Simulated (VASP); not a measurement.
# Co (P6_3/mmc) in VASP: notebook, part 2 of 2

VASP 6.6.1. The steps go on from the part before.

## 3. Single point, PBE (volume scaled by 1.08)

Input file INCAR:

```
PREC = Accurate ; ENCUT = 520
EDIFF = 1E-6 ; ISMEAR = -1
SIGMA = 0.1 ; LREAL = F
LASPH = T ; NELM = 100
ALGO = Normal ; ISIF = 2
LWAVE = F ; LCHARG = F
GGA = PE ; NBANDS = 16
```

Input file KPOINTS:

```
Automatic mesh
0
Gamma
  24 24 13
```

Input file POSCAR:

```
Co
1.0
    2.5222766501      0.0000000000      0.0000000000
   -1.2611383250      2.1843556544      0.0000000000
    0.0000000000      0.0000000000      4.0636112955
Co
2
Direct
    0.3333333333      0.6666666667      0.2500000000
    0.6666666667      0.3333333333      0.7500000000
```

Potentials or basis: VASP PAW PBE potentials, release 64 (Co).

Command:

```
$ cat potpaw_PBE.64/Co/POTCAR > POTCAR
$ mpirun -np 1 vasp_std > vasp.out
```

OUTCAR:

```text
PREC = Accurate
   ENCUT = 520
   EDIFF = 1E-6
   ISMEAR = -1
   LREAL = F
   LASPH = T
   NELM = 100
   ISIF = 2
   GGA = PE

 ion  position               nearest neighbor table
   1  0.333  0.667  0.250-   2 2.50   2 2.50   2 2.50   2 2.50   2 2.50   2 2.50
   2  0.667  0.333  0.750-   1 2.50   1 2.50   1 2.50   1 2.50   1 2.50   1 2.50

  LATTYP: Found a hexagonal cell.
 ALAT       =     2.5222766501
 C/A-ratio  =     1.6110886549

  Lattice vectors:

 A1 = (   2.5222766501,   0.0000000000,   0.0000000000)
 A2 = (  -1.2611383250,   2.1843556544,   0.0000000000)
 A3 = (   0.0000000000,   0.0000000000,   4.0636112955)

Analysis of symmetry for initial positions (statically):
=====================================================================
 Subroutine PRICEL returns:
 Original cell was already a primitive cell.

 Routine SETGRP: Setting up the symmetry group for a
 hexagonal supercell.

 Subroutine GETGRP returns: Found 24 space group operations
[... 158 lines left out ...]

 Free energy of the ion-electron system (eV)
  ---------------------------------------------------
  ext. energy  EPLUGINS =         0.00000000
  ---------------------------------------------------
  free energy    TOTEN  =       -13.63543719 eV

  energy without entropy =      -13.43689676  energy(sigma->0) =      -13.53616697

 E-fermi :   9.6885     XC(G=0): -13.2369

 val. band max:        9.6873999600   @ k =   0.3333   0.2083   0.1538
 cond. band min:       9.6885559506   @ k =   0.3750   0.1250   0.0769
 fundamental gap:      0.0011559907
 Fermi energy:         9.6885231722

 k-point     1 :       0.0000    0.0000    0.0000
  band No.  band energies     occupation
      1       1.0803      2.00000
      2       5.2809      2.00000
      3       8.0048      2.00000
      4       8.0270      2.00000
      5       8.0270      2.00000
      6       8.3495      2.00000
[... 433 lines left out ...]
      3       6.0816      2.00000
      4       7.6309      2.00000
      5       7.8428      2.00000
      6       8.0400      2.00000
[... 8 lines left out ...]
     15      22.6445      0.00000
     16      23.5295      0.00000

 [... further k-points ...]
[... 5 lines left out ...]
  --------------------------------------------------------------------------------------
  -------------------------------------------------------------------------------------
  Total       -2.2501480     -2.2501480     -2.3157019     -0.0000000      0.0000000      0.0000000
  in kB     -161.0250446   -161.0250446   -165.7162139     -0.0000000      0.0000000      0.0000000
  external PRESSURE =    -162.5887677 kB  Pullay stress =       0.0000000 kB

 VOLUME and BASIS-vectors are now :
 -----------------------------------------------------------------------------
  energy-cutoff  :      520.00
  volume of cell :       22.39
      direct lattice vectors                 reciprocal lattice vectors
     2.522276650  0.000000000  0.000000000     0.396467215  0.228900454  0.000000000
    -1.261138325  2.184355654  0.000000000     0.000000000  0.457800907  0.000000000
     0.000000000  0.000000000  4.063611296     0.000000000  0.000000000  0.246086529

 POSITION                                       TOTAL-FORCE (eV/Angst)
 -----------------------------------------------------------------------------------
     -0.00000      1.45624      1.01590        -0.000000      0.000000      0.000000
      1.26114      0.72812      3.04771         0.000000      0.000000      0.000000
 -----------------------------------------------------------------------------------
    total drift:                               -0.000000      0.000000     -0.000000

  FREE ENERGIE OF THE ION-ELECTRON SYSTEM (eV)
  ---------------------------------------------------
  free  energy   TOTEN  =       -13.6354371857 eV

  energy  without entropy=      -13.4368967631  energy(sigma->0) =      -13.53616697
```

OSZICAR:

```text
N       E                     dE             d eps       ncg     rms          rms(c)
DAV:   1     0.768868664885E+02    0.76887E+02   -0.84301E+03 13936   0.152E+03
DAV:   2    -0.140295810189E+02   -0.90916E+02   -0.83606E+02 13728   0.239E+02
DAV:   3    -0.162203895271E+02   -0.21908E+01   -0.21388E+01 16736   0.516E+01
DAV:   4    -0.162553306025E+02   -0.34941E-01   -0.34930E-01 19488   0.496E+00
DAV:   5    -0.162556094339E+02   -0.27883E-03   -0.27882E-03 17048   0.426E-01    0.139E+01
DAV:   6    -0.142304132581E+02    0.20252E+01   -0.12856E+01 14552   0.751E+01    0.613E+00
DAV:   7    -0.136714553497E+02    0.55896E+00   -0.21366E+00 15128   0.285E+01    0.158E+00
DAV:   8    -0.136416827430E+02    0.29773E-01   -0.18847E-02 22384   0.219E+00    0.565E-01
DAV:   9    -0.136354130281E+02    0.62697E-02   -0.14260E-03 21008   0.518E-01    0.847E-02
DAV:  10    -0.136354345565E+02   -0.21528E-04   -0.85730E-05 15600   0.113E-01    0.429E-02
DAV:  11    -0.136354359148E+02   -0.13583E-05   -0.22349E-06 16424   0.222E-02    0.609E-03
DAV:  12    -0.136354370249E+02   -0.11101E-05   -0.63706E-07  9208   0.982E-03    0.207E-03
DAV:  13    -0.136354371857E+02   -0.16076E-06   -0.14376E-07  7760   0.447E-03
   1 F= -.13635437E+02 E0= -.13536167E+02  d E =-.198540E+00
```

Wall time 54 s (1 thread of Intel Xeon 6975P-C (Granite Rapids), shared host); peak memory 0.24 GiB.

What came out:

```
Free energy            : -13.6354 eV
Pressure               : -16.3 GPa
Band gap on the k mesh : zero (band 9 reaches 10.03 eV, above the bottom of band 10 at 8.67 eV)
```

Caveat: the cell differs from its parent crystal (volume scaled by 1.08); the run has no spin polarisation. Spin polarisation is off, so any magnetic state and its effect on volume and gap are missing.

## 4. Single point, PBE

This run uses another cell than the first one, of 10.37 Å³/atom, 0.962 times its volume.

Input file INCAR:

```
SYSTEM = Co
ALGO = Normal
EDIFF = 1E-7
ENCUT = 520
GGA = PE
ISIF = 2
ISMEAR = 0
LASPH = .TRUE.
LCHARG = .FALSE.
LREAL = .FALSE.
LWAVE = .FALSE.
NBANDS = 16
NELM = 60
PREC = Accurate
SIGMA = 0.3
```

Input file KPOINTS:

```
k-points
0
G
  15 15 8
  0 0 0
```

Input file POSCAR:

```
Co
1.0
    2.4583936733      0.0000000000      0.0000000000
   -1.2291968366      2.1290313736      0.0000000000
    0.0000000000      0.0000000000      3.9606917934
Co
2
Direct
    0.3333333333      0.6666666667      0.2500000000
    0.6666666667      0.3333333333      0.7500000000
```

Command:

```
$ cat potpaw_PBE.64/Co/POTCAR > POTCAR
$ mpirun -np 1 vasp_std > vasp.out
```

It took 38 s on 1 thread of Intel Xeon Platinum 8259CL at 2.50GHz (Skylake/Cascade Lake), shared host; peak memory 0.15 GiB.

The run converged. Its results:

| Property | Result |
| --- | --- |
| Free energy | -13.7652 eV |
| Pressure | -0.5 GPa |
| Band gap on the k mesh | zero (band 9 reaches 11.23 eV, above the bottom of band 10 at 9.68 eV) |

Stress tensor (GPa, compression positive):
```
-0.38  0.00  0.00
 0.00 -0.38  0.00
 0.00  0.00 -0.63
```

Levels at points of the mesh, in eV from the Fermi level:
| k point | band 6 | band 7 | band 8 | band 9 | band 10 | band 11 | band 12 | band 13 |
| --- | --- | --- | --- | --- | --- | --- | --- | --- |
| (0.00, 0.00, 0.00) | -1.50 | -1.50 | -1.12 | -1.12 | -0.02 | 0.12 | 0.12 | 7.32 |
| (0.00, 0.00, 0.50) | -1.94 | -1.94 | -1.94 | -0.22 | -0.22 | -0.22 | -0.22 | 15.89 |

Caveat: the run has no spin polarisation. Spin polarisation is off, so any magnetic state and its effect on volume and gap are missing.

## 5. Single point, PBE

This run uses another cell than the first one, of 10.37 Å³/atom, 0.962 times its volume.

Input file INCAR:

```
SYSTEM = Co
PREC = Accurate ; ENCUT = 520
EDIFF = 1E-7 ; ISMEAR = 0
SIGMA = 0.6 ; LREAL = .FALSE.
LASPH = .TRUE. ; NELM = 80
ALGO = Normal ; ISIF = 2
LWAVE = .FALSE. ; LCHARG = .FALSE.
GGA = PE ; NBANDS = 16
```

Input file KPOINTS:

```
regular mesh
0
G
  15 15 8
  0 0 0
```

POSCAR is that of step 4.

Command:

```
$ cat potpaw_PBE.64/Co/POTCAR > POTCAR
$ mpirun -np 1 vasp_std > vasp.out
```

Wall time 35 s (1 thread of Intel Xeon Platinum 8259CL at 2.50GHz (Skylake/Cascade Lake), shared host); peak memory 0.15 GiB.

Results (log left out):

- Free energy: -14.0938 eV
- Pressure: 2.2 GPa
- Band gap on the k mesh: zero (band 9 reaches 11.26 eV, above the bottom of band 10 at 9.70 eV)

Stress tensor (GPa, compression positive):
```
2.34 0.00 0.00
0.00 2.34 0.00
0.00 0.00 2.04
```

Levels at points of the mesh, in eV from the Fermi level:
| k point | band 7 | band 8 | band 9 | band 10 | band 11 | band 12 |
| --- | --- | --- | --- | --- | --- | --- |
| (0.00, 0.00, 0.00) | -1.47 | -1.09 | -1.09 | -0.01 | 0.15 | 0.15 |
| (0.00, 0.00, 0.50) | -1.92 | -1.92 | -0.19 | -0.19 | -0.19 | -0.19 |

Caveat: the run has no spin polarisation. Spin polarisation is off, so any magnetic state and its effect on volume and gap are missing.

## 6. Overview

```csv
cell,k mesh,smearing,gap on the mesh (eV),pressure (GPa)
"a = 2.491, b = 2.491, c = 4.013 Å, angles 90.0, 90.0, 120.0°, 2 atoms",24 × 24 × 13,fermi-dirac 0.1 eV,none,-9.4
"a = 2.522, b = 2.522, c = 4.064 Å, angles 90.0, 90.0, 120.0°, 2 atoms",24 × 24 × 13,fermi-dirac 0.1 eV,none,-16.3
"a = 2.458, b = 2.458, c = 3.961 Å, angles 90.0, 90.0, 120.0°, 2 atoms",15 × 15 × 8,gaussian 0.3 eV,none,-0.5
"a = 2.458, b = 2.458, c = 3.961 Å, angles 90.0, 90.0, 120.0°, 2 atoms",15 × 15 × 8,gaussian 0.6 eV,none,2.2
```

Alike in all rows: task single point; level PBE; potentials or basis VASP PAW PBE potentials, release 64 (Co); no spin polarisation; cutoff (eV) 520.

Caveats: the run has no spin polarisation.

Absolute energies hang on the potentials; compare differences alone.
